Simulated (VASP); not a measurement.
Write the native input for VASP 6.6.1 that does the following.

- Task: single point
- Functional: PBEsol
- Potentials or basis: VASP PAW PBE potentials, release 64 (Ti_sv, C)
- Cutoff: 520 eV
- k mesh: 12 × 12 × 4
- Occupations: gaussian, width 0.1 eV
- Spin: no spin polarisation
- Dipole correction: no
- Further INCAR settings: ALGO = Normal; EDIFF = 1e-06; NBANDS = 55

The structure of Ti3C2 lies in POSCAR:

```
Ti3C2
1.0
    3.0541394302      0.0000000000      0.0000000000
   -1.5270697151      2.6449623333      0.0000000000
    0.0000000000      0.0000000000     15.0693346905
Ti C
6 4
Direct
    0.3333333333      0.6666666667      0.8445764115
    0.6666666667      0.3333333333      0.3445764115
    0.6666666667      0.3333333333      0.1554235885
    0.3333333333      0.6666666667      0.6554235885
    0.0000000000      0.0000000000      0.0000000000
    0.0000000000      0.0000000000      0.5000000000
    0.6666666667      0.3333333333      0.9146625191
    0.3333333333      0.6666666667      0.4146625191
    0.6666666667      0.3333333333      0.5853374809
    0.3333333333      0.6666666667      0.0853374809
```

These files were run (other wordings do the same):

INCAR

```
SYSTEM = Ti3C2
PREC = Accurate
ENCUT = 520
EDIFF = 1E-6
ISMEAR = 0
SIGMA = 0.1
LREAL = .False.
LASPH = .True.
NELM = 100
ALGO = Normal
ISIF = 2
LWAVE = .False.
LCHARG = .True.
GGA = PS
LELF = .True.
LVHAR = .True.
NBANDS = 55
```

KPOINTS

```
Automatic mesh
0
Gamma
  12 12 4
  0 0 0
```

Potentials or basis: VASP PAW PBE potentials, release 64 (Ti_sv, C).

Launch:

```console
$ cat potpaw_PBE.64/Ti_sv/POTCAR potpaw_PBE.64/C/POTCAR > POTCAR
$ mpirun -np 1 vasp_std > vasp.out
```

Results of the run:

The pressure is -1.8 GPa and the largest force is 0.021 eV/Å. The band gap on the k mesh is zero (bands 44 and 45 overlap by 0.63 eV).

Caveat: the PAW data sets were made with another functional, which shifts forces and pressure a little.

It took 7.2 min on 1 thread of Intel(R) Xeon(R) Platinum 8259CL CPU @ 2.50GHz (Skylake/Cascade Lake), with other jobs on the host, peak memory 0.41 GiB.
